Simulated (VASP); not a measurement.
Write the native input for VASP 6.6.1 that does the following.

```yaml
Task: single point
Functional: PBE
Potentials_or_basis: VASP PAW PBE potentials, release 64 (Cd, S)
Cutoff: 520 eV
k_mesh: 12 × 12 × 4
Occupations: fermi-dirac, width 0.02 eV
Spin: no spin polarisation
Dipole_correction: no
Further_INCAR_settings: ALGO = Normal; EDIFF = 1e-07; NBANDS = 26
```

The structure of CdS lies in POSCAR:

```
CdS
1.0
    4.2416464008      0.0000000000      0.0000000000
   -2.1208232004      3.6066505026      0.0000000000
    0.0000000000      0.0000000000      6.7660104931
Cd S
2 2
Direct
    0.3331974106      0.6663948212     -0.0020257160
    0.6668025894      0.3336051788      0.4979742840
    0.3306982450      0.6613964900      0.3770257160
    0.6693017550      0.3386035100      0.8770257160
```

This cell differs from its parent crystal: uniaxial x strain +1.9%.

The input as run:

INCAR

```
SYSTEM = CdS
  ALGO = Normal
  EDIFF = 1E-7
  ENCUT = 520
  GGA = PE
  ISIF = 2
  ISMEAR = -1
  LASPH = .TRUE.
  LCHARG = .FALSE.
  LREAL = .FALSE.
  LWAVE = .FALSE.
  NBANDS = 26
  NELM = 80
  PREC = Accurate
  SIGMA = 0.02
```

KPOINTS

```
k-points
0
G
  12 12 4
  0 0 0
```

Potentials or basis: VASP PAW PBE potentials, release 64 (Cd, S).

Run with:

```console
$ cat potpaw_PBE.64/Cd/POTCAR potpaw_PBE.64/S/POTCAR > POTCAR
$ mpirun -np 1 vasp_std > vasp.out
```

It gave:

```
Pressure               : 0.6 GPa
Band gap on the k mesh : 1.12 eV
```

Caveat: the cell differs from its parent crystal (uniaxial x strain +1.9%).

Wall time 11 min on 1 thread of Oxide Virtual Turin-like Processor (shared host), peak memory 0.38 GiB.
